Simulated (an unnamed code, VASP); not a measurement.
One calculation of Zn, two programs

INCAR

```
SYSTEM = Zn
PREC = Accurate
ENCUT = 520
EDIFF = 1E-8
ISMEAR = -1
SIGMA = 0.03
LREAL = .FALSE.
LASPH = .TRUE.
NELM = 60
ALGO = Normal
ISIF = 2
LWAVE = .FALSE.
LCHARG = .FALSE.
GGA = PS
LEFG = .TRUE.
NBANDS = 19
```

File KPOINTS:

```
Automatic mesh
0
G
  18 18 8
  0 0 0
```

POSCAR

```
Zn
1.0
    2.6647980532      0.0133239903      0.0133239903
   -1.3208601126      2.3011208149      0.0048769189
    0.0247335000      0.0247335000      4.9467000000
Zn
2
Direct
    0.3333333333      0.6666666667      0.2500000000
    0.6666666667      0.3333333333      0.7500000000
```

Input for the unnamed code:

```yaml
crystal:
  lattice:
    - [2.6647980532, 0.0133239903, 0.0133239903]
    - [-1.3208601126, 2.3011208149, 0.0048769189]
    - [0.0247335, 0.0247335, 4.9467]
  atoms:
    - { symbol: Zn, position: [0.3333333333, 0.6666666667, 0.25] }
    - { symbol: Zn, position: [0.6666666667, 0.3333333333, 0.75] }
kpoints:
  mp_grid: { grid: [18, 18, 8] }
scf:
  occupations: { method: fermi_dirac, width: 0.03 }
hamiltonian:
  xc: pbesol
  pseudopotentials: { kind: paw }
output:
  forces: true
  stress: true
  eigenvalues: true
  efg: { contact_densities: true }
```

Change from the starting cell: equal xy, yz and zx shear strains of +1 %, PAW files.

Alike in both runs: task electric field gradients; functional PBEsol; k mesh 18 × 18 × 8; occupations fermi-dirac, width 0.03 eV; no spin polarisation.

|  | VASP | unnamed code |
| --- | --- | --- |
| version | VASP 6.6.1 | unnamed code |
| potentials or method | VASP PAW PBE potentials, release 64 (Zn) | PAW with the unnamed code's default frozen-core files, scalar-relativistic |
| plane-wave cutoff (eV) | 520 | 420 |
| valence electrons in the cell | 24 | 24 |

|  | VASP | unnamed code | unnamed code less VASP |
| --- | --- | --- | --- |
| pressure (GPa) | -5.0 | -5.4 | -0.35 |
| traceless stress, the component that is largest in VASP (GPa) | 1.23 | 1.36 | +0.128 |
| rms of the force components (eV/Å) | 0.003 | 0.004 | +0.0005 |
| size of Vzz on the site where it differs most (V/Å²) | 35.2 | 34.9 | -0.32 |

VASP's potentials were made for PBE, not for PBEsol. Atom by atom the forces differ by 0.001 eV/Å (rms over components).

Time and hardware:

- unnamed code: 27 s of wall time on 1 thread of an Arm Neoverse V2, started by `dft run input.yaml --threads 1 --pin off --max-ram 3072MiB --backend cpu --events-out ev --progress --plain --runs-dir out`.

Each time is that of a single run on a host shared with other jobs, which can slow it. A run may also have computed things that aren't shown. The unnamed code was a development build. These times show the scale of the cost.
